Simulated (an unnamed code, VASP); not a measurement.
## Two plane-wave programs on GaN

The input POSCAR:

```
GaN
1.0
    0.0000000000      2.1352350000      2.1352350000
    2.1352350000      0.0000000000      2.1352350000
    2.1352350000      2.1352350000      0.0000000000
Ga N
1 1
Direct
    0.0000000000      0.0000000000      0.0000000000
    0.5105374818      0.5105374818      0.4894625182
```

Contents of INCAR.step1:

```
SYSTEM = GaN
PREC = Accurate
ENCUT = 1460
ISMEAR = 0
SIGMA = 0.02
LREAL = .FALSE.
LASPH = .TRUE.
NELM = 120
NBANDS = 16
GGA = PE
ALGO = Normal
EDIFF = 1E-5
LWAVE = .TRUE.
LCHARG = .FALSE.
GGA_COMPAT = .FALSE.
```

INCAR.step2

```
SYSTEM = GaN
PREC = Accurate
ENCUT = 1460
EDIFF = 1E-6
ISMEAR = 0
SIGMA = 0.02
LREAL = .FALSE.
LASPH = .TRUE.
NELM = 120
ALGO = Normal
ISIF = 2
LWAVE = .FALSE.
LCHARG = .FALSE.
METAGGA = R2SCAN
LMIXTAU = .TRUE.
NBANDS = 16
ISTART = 1
GGA_COMPAT = .FALSE.
```

KPOINTS

```
Automatic mesh
0
G
  12 12 12
  0 0 0
```

Input for the unnamed code:

```yaml
crystal:
  lattice:
    - [0.0, 2.135235, 2.135235]
    - [2.135235, 0.0, 2.135235]
    - [2.135235, 2.135235, 0.0]
  atoms:
    - { symbol: Ga, position: [0.0, 0.0, 0.0] }
    - { symbol: "N", position: [0.5105374818, 0.5105374818, 0.4894625182] }
basis:
  ecutwfc: 500
kpoints:
  mp_grid: { grid: [12, 12, 12] }
hamiltonian:
  xc: r2scan
scf:
  occupations: { method: gaussian, width: 0.02 }
output:
  forces: true
  stress: true
  eigenvalues: true
  populations: true
```

Change from the starting cell: one atom moved.

Alike in both runs: task single point; functional r2SCAN; k mesh 12 × 12 × 12; occupations gaussian, width 0.02 eV; no spin polarisation.

|  | VASP | unnamed code |
| --- | --- | --- |
| version | VASP 6.6.1 | unnamed code |
| potentials or method | VASP PAW PBE potentials, release 64 (Ga_d, N_h) | scalar-relativistic, plane waves, PAW |
| plane-wave cutoff (eV) | 1460 | 500 |
| valence electrons in the cell | 18 | 18 |

```csv
,VASP,unnamed code,unnamed code less VASP
gap on the k mesh at the Fermi level (eV),0.89,0.91,+0.017
least direct gap on the mesh (eV),2.91,2.88,-0.026
pressure (GPa),-7.3,-8.2,-0.89
"traceless stress, the component that is largest in VASP (GPa)",0.60,0.58,-0.015
rms of the force components (eV/Å),0.052,0.044,-0.0083
```

VASP's potentials were made for PBE, not for r2SCAN. Atom by atom the forces differ by 0.008 eV/Å (rms over components). The functional is the same, so the differences come from potentials, cutoffs and numerics.

Time and hardware:

|  | unnamed code | VASP |
| --- | --- | --- |
| wall time | 16 s | not given |
| run on | 1 thread | 1 core |
| processor | not recorded | Intel Xeon Platinum 8488C (Sapphire Rapids) |
| launch command | `dft run input.yaml --threads 1 --pin off --max-ram 2560MiB --backend cpu --events-out ev --progress --plain --runs-dir out` | `mpirun -np 1 vasp_std > vasp.out` |

Each run was timed once on a shared host, so it is rough. A time includes anything else that the run computed. The unnamed code was a development build. These times show the scale of the cost.
